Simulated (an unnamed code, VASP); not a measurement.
## One calculation of Cr3N, two programs

```
Cr N
1.0
     4.19606    0.00000    0.00000
     0.00000    4.19606    0.00000
     0.00000    0.00000    2.48579
Cr N
3 1
Direct
  0.00000 0.00000 0.50000
  0.50000 0.00000 0.50000
  0.00000 0.50000 0.50000
  0.50000 0.50000 0.00000
```

Alike in both runs: task relaxation of cell and atoms; functional PBE; k mesh 12 × 12 × 18; occupations gaussian, width 0.1 eV; collinear spin.

|  | VASP | unnamed code |
| --- | --- | --- |
| version | VASP 6.6.1 | unnamed code |
| potentials or method | VASP PAW PBE potentials, release 64 (Cr_pv, N) | scalar-relativistic, plane waves, PAW |
| plane-wave cutoff (eV) | 600 | 420 |
| valence electrons in the cell | 41 | 47 |

|  | VASP | unnamed code | unnamed code less VASP |
| --- | --- | --- | --- |
| gap on the k mesh at the Fermi level, each at its own relaxed structure (eV) | none | none | - |
| net moment per atom (μB) | 0.00 | 0.18 | +0.173 |
| size of the moment on the site where the two differ most (μB) | 0.01 | 0.49 | +0.474 |
| relaxed volume (Å³/atom) | 10.93 | 10.96 | +0.026 |
| relaxed length of the cell vector where the two differ most in proportion (Å) | 2.491 | 2.500 | +0.0090 |

The net moments are unlike, so the other rows may belong to different states. Site moments also hang on the region over which each program counts them. A gap of «none» marks a metal or a gap that the smearing closes. VASP's potentials hold 41 valence electrons a cell and the unnamed code's 47, so a difference there can come from the potentials and not from the codes.

Noted on VASP's run: too few bands were computed for a metal, which touches its energy and stress.

Run times:

|  | VASP | unnamed code |
| --- | --- | --- |
| wall time | not given | 5.2 min |
| run on | 4 cores (one MPI rank each) | 1 thread |
| processor | Intel Xeon 6975P-C (Granite Rapids) | Arm Neoverse V1 |
| launch command | `mpirun -np 4 vasp_std > vasp.out` | `dft run input.yaml --threads 1 --pin off --max-ram 2560MiB --backend cpu --events-out ev --progress --plain --runs-dir out` |

Each run was timed once on a host shared with other jobs, which can slow it. The unnamed code's time covers its whole relaxation, of 4 steps. The unnamed code was a development build. These times show the scale of the cost.
